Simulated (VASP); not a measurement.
# SiRu (Pm-3m) in VASP: further runs

Runs on SiRu. Level: PBEsol. Tasks: single point.

Program: VASP 6.6.1. These are calculated values, not measurements. Logs are shortened: lines on timing, memory, paths and dates and some standing lists are left out, and cuts for length are marked.

## 1. The cell of the first run

Symmetry: Pm-3m, No. 221, cubic system. Conventional cell: a = 2.901 Å, b = 2.901 Å, c = 2.901 Å, α = 90.00°, β = 90.00°, γ = 90.00°. Within 3.3 Å of Si (site symmetry m-3m) lie 8 Ru at 2.51 Å and 6 Si at 2.90 Å. Ru (site symmetry m-3m) has 8 Si at 2.51 Å and 6 Ru at 2.90 Å within 3.3 Å.

## 2. Single point, PBEsol

Contents of INCAR:

```
PREC = Accurate
ENCUT = 500
EDIFF = 1E-6
ISMEAR = 0
SIGMA = 0.1
LREAL = False
LASPH = True
NELM = 120
ALGO = Normal
ISIF = 2
LWAVE = False
LCHARG = False
GGA = PS
NBANDS = 16
GGA_COMPAT = False
```

Contents of KPOINTS:

```
regular mesh
0
Gamma
  6 6 6
```

Contents of POSCAR:

```
SiRu
1.0
    2.9009624284      0.0000000000      0.0000000000
    0.0000000000      2.9009624284      0.0000000000
    0.0000000000      0.0000000000      2.9009624284
Si Ru
1 1
Direct
    0.0000000000      0.0000000000      0.0000000000
    0.5000000000      0.5000000000      0.5000000000
```

Potentials or basis: VASP PAW PBE potentials, release 64 (Si, Ru_pv).

On the command line:

```bash
cat potpaw_PBE.64/Si/POTCAR potpaw_PBE.64/Ru_pv/POTCAR > POTCAR
mpirun -np 1 vasp_std > vasp.out
```

OUTCAR:

```text
PREC = Accurate
   ENCUT = 500
   EDIFF = 1E-6
   ISMEAR = 0
   LREAL = False
   LASPH = True
   NELM = 120
   ISIF = 2
   GGA = PS

 ion  position               nearest neighbor table
   1  0.000  0.000  0.000-   2 2.51   2 2.51   2 2.51   2 2.51   2 2.51   2 2.51   2 2.51   2 2.51

   2  0.500  0.500  0.500-   1 2.51   1 2.51   1 2.51   1 2.51   1 2.51   1 2.51   1 2.51   1 2.51

  LATTYP: Found a simple cubic cell.
 ALAT       =     2.9009624284

  Lattice vectors:

 A1 = (   2.9009624284,   0.0000000000,   0.0000000000)
 A2 = (   0.0000000000,   2.9009624284,   0.0000000000)
 A3 = (   0.0000000000,   0.0000000000,   2.9009624284)

Analysis of symmetry for initial positions (statically):
=====================================================================
 Subroutine PRICEL returns:
 Original cell was already a primitive cell.

 Routine SETGRP: Setting up the symmetry group for a
 simple cubic supercell.

 Subroutine GETGRP returns: Found 48 space group operations
 (whereof 48 operations were pure point group operations)
 out of a pool of 48 trial point group operations.

The static configuration has the point symmetry O_h .

Analysis of symmetry for dynamics (positions and initial velocities):
=====================================================================
 Subroutine PRICEL returns:
 Original cell was already a primitive cell.

 Routine SETGRP: Setting up the symmetry group for a
 simple cubic supercell.

 Subroutine GETGRP returns: Found 48 space group operations
 (whereof 48 operations were pure point group operations)
 out of a pool of 48 trial point group operations.

The dynamic configuration has the point symmetry O_h .

 Subroutine INISYM returns: Found 48 space group operations
 (whereof 48 operations are pure point group operations),
 and found     1 'primitive' translations

----------------------------------------------------------------------------------------

                                     Primitive cell

  volume of cell :      24.4133

  direct lattice vectors                    reciprocal lattice vectors
     2.900962428  0.000000000  0.000000000     0.344713186  0.000000000  0.000000000
     0.000000000  2.900962428  0.000000000     0.000000000  0.344713186  0.000000000
     0.000000000  0.000000000  2.900962428     0.000000000  0.000000000  0.344713186

  length of vectors
     2.900962428  2.900962428  2.900962428     0.344713186  0.344713186  0.344713186

  position of ions in fractional coordinates (direct lattice)
     0.000000000  0.000000000  0.000000000
[... 73 lines left out ...]
   EDIFF  = 0.1E-05   stopping-criterion for ELM
   LREAL  =      F    real-space projection
   EDIFFG = 0.1E-04   stopping-criterion for IOM
   NSW    =      0    number of steps for IOM
   IBRION =     -1    ionic relax: 0-MD 1-quasi-New 2-CG
   NFREE  =      0    steps in history (QN), initial steepest desc. (CG)
   ISIF   =      2    stress and relaxation
   ISYM   =      2    0-nonsym 1-usesym 2-fastsym
   POTIM  = 0.5000    time-step for ionic-motion
   TEBEG  =    0.0;   TEEND  =   0.0 temperature during run
   PSTRESS=    0.0 pullay stress
   NELECT =      18.0000    total number of electrons
   NUPDOWN=      -1.0000    fix difference up-down
   EMIN   =  10.00;   EMAX   =-10.00  energy-range for DOS
   EFERMI =   0.00;   METHOD = LEGACY
   ISMEAR =     0;   SIGMA  =   0.10  broadening in eV -4-tet -1-fermi 0-gaus
   EFERMI_NEDOS =   21; number of points for ismear=-14 and -15
   IALGO  =     38    algorithm
   IMIX   =      4    mixing-type and parameters
     AMIX     =   0.40;   BMIX     =  1.00
     AMIX_MAG =   1.60;   BMIX_MAG =  1.00
  volume/ion in A,a.u.               =      12.21        82.37
  Fermi-wavevector in a.u.,A,eV,Ry     =   1.478962  2.794832 29.760396  2.187327
  Thomas-Fermi vector in A             =   2.593178
   LORBIT       =      0    0 simple, 1 ext, 2 COOP (PROOUT), +10 PAW based schemes
   GGA     = PS    functional components
   LHFCALC =     F    Hartree Fock is set to
   AEXX    =    0.0000 exact exchange contribution
   IVDW    =     0    specifies the selected vdW correction
   LEPSILON=     F    determine dielectric tensor
   LRPA    =     F    only Hartree local field effects (RPA)
 non-spin polarized calculation
 Gauss-broadening in eV      SIGMA  =   0.10
  energy-cutoff  :      500.00
  volume of cell :       24.41
 maximum number of plane-waves:       632
 NGX is ok and might be reduce to    24
   NGX = 11   NGY = 11   NGZ = 11

 number of electron      18.0000001 magnetization

 Free energy of the ion-electron system (eV)
  ---------------------------------------------------
  ext. energy  EPLUGINS =         0.00000000
  ---------------------------------------------------
  free energy    TOTEN  =       -17.35669469 eV

  energy without entropy =      -17.35371726  energy(sigma->0) =      -17.35520597

 E-fermi :  14.0858     XC(G=0): -13.4377

 val. band max:       14.0562539197   @ k =   0.5000   0.3333   0.3333
 cond. band min:      14.2616885061   @ k =   0.5000   0.5000   0.0000
 fundamental gap:      0.2054345864
 Fermi energy:        14.0858366457

 k-point     1 :       0.0000    0.0000    0.0000
  band No.  band energies     occupation
      1     -29.2764      2.00000
      2     -29.2764      2.00000
      3     -29.2764      2.00000
      4       0.2726      2.00000
      5       8.2857      2.00000
      6       8.2857      2.00000
[... 357 lines left out ...]
      3     -29.4984      2.00000
      4       6.3470      2.00000
      5       6.3470      2.00000
      6       6.3470      2.00000
[... 8 lines left out ...]
     15      20.2097      0.00000
     16      24.3857      0.00000

------------------------ aborting loop because EDIFF is reached ----------------------------------------

  FORCE on cell =-STRESS in cart. coord.  units (eV):
  Direction    XX          YY          ZZ          XY          YZ          ZX
  --------------------------------------------------------------------------------------
  -------------------------------------------------------------------------------------
  Total        0.5307773      0.5307773      0.5307773     -0.0000000     -0.0000000      0.0000000
  in kB       34.8334566     34.8334566     34.8334566     -0.0000000     -0.0000000      0.0000000
  external PRESSURE =      34.8334566 kB  Pullay stress =       0.0000000 kB

 VOLUME and BASIS-vectors are now :
 -----------------------------------------------------------------------------
  energy-cutoff  :      500.00
  volume of cell :       24.41
      direct lattice vectors                 reciprocal lattice vectors
     2.900962428  0.000000000  0.000000000     0.344713186  0.000000000  0.000000000
     0.000000000  2.900962428  0.000000000     0.000000000  0.344713186  0.000000000
     0.000000000  0.000000000  2.900962428     0.000000000  0.000000000  0.344713186

 POSITION                                       TOTAL-FORCE (eV/Angst)
 -----------------------------------------------------------------------------------
      0.00000      0.00000      0.00000         0.000000      0.000000      0.000000
      1.45048      1.45048      1.45048         0.000000      0.000000      0.000000
 -----------------------------------------------------------------------------------
    total drift:                                0.000000     -0.000000     -0.000000

  FREE ENERGIE OF THE ION-ELECTRON SYSTEM (eV)
  ---------------------------------------------------
  free  energy   TOTEN  =       -17.3566946880 eV

  energy  without entropy=      -17.3537172595  energy(sigma->0) =      -17.35520597
```

OSZICAR:

```text
N       E                     dE             d eps       ncg     rms          rms(c)
DAV:   1     0.117179010215E+03    0.11718E+03   -0.10423E+04   656   0.108E+03
DAV:   2    -0.162913151481E+02   -0.13347E+03   -0.12852E+03   776   0.308E+02
DAV:   3    -0.181912111025E+02   -0.18999E+01   -0.18968E+01   752   0.378E+01
DAV:   4    -0.182019139618E+02   -0.10703E-01   -0.10698E-01   864   0.292E+00
DAV:   5    -0.182020512482E+02   -0.13729E-03   -0.13729E-03   728   0.292E-01    0.186E+01
DAV:   6    -0.174688064230E+02    0.73324E+00   -0.28797E+00   696   0.187E+01    0.426E+00
DAV:   7    -0.173832894370E+02    0.85517E-01   -0.31462E-01   688   0.599E+00    0.398E+00
DAV:   8    -0.173571644918E+02    0.26125E-01   -0.56557E-02   696   0.217E+00    0.305E-01
DAV:   9    -0.173567266169E+02    0.43787E-03   -0.11361E-03   768   0.367E-01    0.216E-01
DAV:  10    -0.173567019934E+02    0.24624E-04   -0.20172E-04   712   0.154E-01    0.225E-02
DAV:  11    -0.173566953391E+02    0.66543E-05   -0.17996E-05   752   0.492E-02    0.804E-03
DAV:  12    -0.173566946880E+02    0.65107E-06   -0.33034E-07   488   0.568E-03
   1 F= -.17356695E+02 E0= -.17355206E+02  d E =-.297743E-02
```

It took 10 s on 1 thread of Intel Xeon 8259CL, shared host; peak memory 0.14 GiB.

What came out:

```yaml
Free_energy: -17.3567 eV
Pressure: 3.5 GPa
Band_gap_on_the_k_mesh: zero (bands 9 and 10 overlap by 0.32 eV)
```

Levels at points of the mesh, in eV from the Fermi level:
| k point | band 7 | band 8 | band 9 | band 10 | band 11 | band 12 |
| --- | --- | --- | --- | --- | --- | --- |
| (0.00, 0.00, 0.00) | -1.42 | -1.42 | -1.42 | 2.22 | 2.22 | 2.22 |
| (0.50, 0.00, 0.00) | -3.91 | -3.91 | -1.08 | 0.70 | 4.91 | 8.63 |
| (0.50, 0.50, 0.00) | -4.78 | -3.06 | -3.06 | 0.18 | 2.98 | 4.02 |
| (0.50, 0.50, 0.50) | -3.57 | 0.29 | 0.29 | 2.30 | 2.30 | 2.30 |

Caveat: the k points lie up to 0.36 Å⁻¹ apart; the PAW data sets were made with another functional, which shifts forces and pressure a little.

## 3. Single point, PBEsol

This run uses another cell than the first one, of 12.31 Å³/atom.

Contents of INCAR:

```
  ALGO = Normal
  EDIFF = 1E-6
  ENCUT = 500
  GGA = PS
  GGA_COMPAT = F
  ISIF = 2
  ISMEAR = 0
  LASPH = T
  LCHARG = F
  LREAL = F
  LWAVE = F
  NBANDS = 16
  NELM = 120
  PREC = Accurate
  SIGMA = 0.1
```

Contents of KPOINTS:

```
k-points
0
Gamma
  14 14 14
```

Contents of POSCAR:

```
SiRu
1.0
    2.9095142429      0.0000000000      0.0000000000
    0.0000000000      2.9095142429      0.0000000000
    0.0000000000      0.0000000000      2.9095142429
Si Ru
1 1
Direct
    0.0000000000      0.0000000000      0.0000000000
    0.5000000000      0.5000000000      0.5000000000
```

Potentials or basis: VASP PAW PBE potentials, release 64 (Si, Ru_pv).

On the command line:

```bash
cat potpaw_PBE.64/Si/POTCAR potpaw_PBE.64/Ru_pv/POTCAR > POTCAR
mpirun -np 1 vasp_std > vasp.out
```

It took 42 s on 1 thread of Intel Xeon 8259CL, shared host; peak memory 0.17 GiB.

Results (log left out):

* Free energy: -17.3494 eV
* Pressure: 0.2 GPa
* Band gap on the k mesh: zero (bands 9 and 10 overlap by 0.97 eV)

Levels at points of the mesh, in eV from the Fermi level:
| k point | band 6 | band 7 | band 8 | band 9 | band 10 | band 11 | band 12 | band 13 |
| --- | --- | --- | --- | --- | --- | --- | --- | --- |
| (0.00, 0.00, 0.00) | -5.30 | -0.98 | -0.98 | -0.98 | 2.57 | 2.57 | 2.57 | 9.38 |
| (0.50, 0.00, 0.00) | -4.31 | -3.45 | -3.45 | -0.64 | 1.11 | 5.31 | 8.91 | 8.91 |
| (0.50, 0.50, 0.00) | -4.37 | -4.37 | -2.60 | -2.60 | 0.61 | 3.32 | 4.39 | 5.93 |
| (0.50, 0.50, 0.50) | -7.27 | -3.25 | 0.72 | 0.72 | 2.69 | 2.69 | 2.69 | 6.46 |

Caveat: the PAW data sets were made with another functional, which shifts forces and pressure a little.

The gap in the log of VASP goes by the Fermi energy; the results here count the filled bands.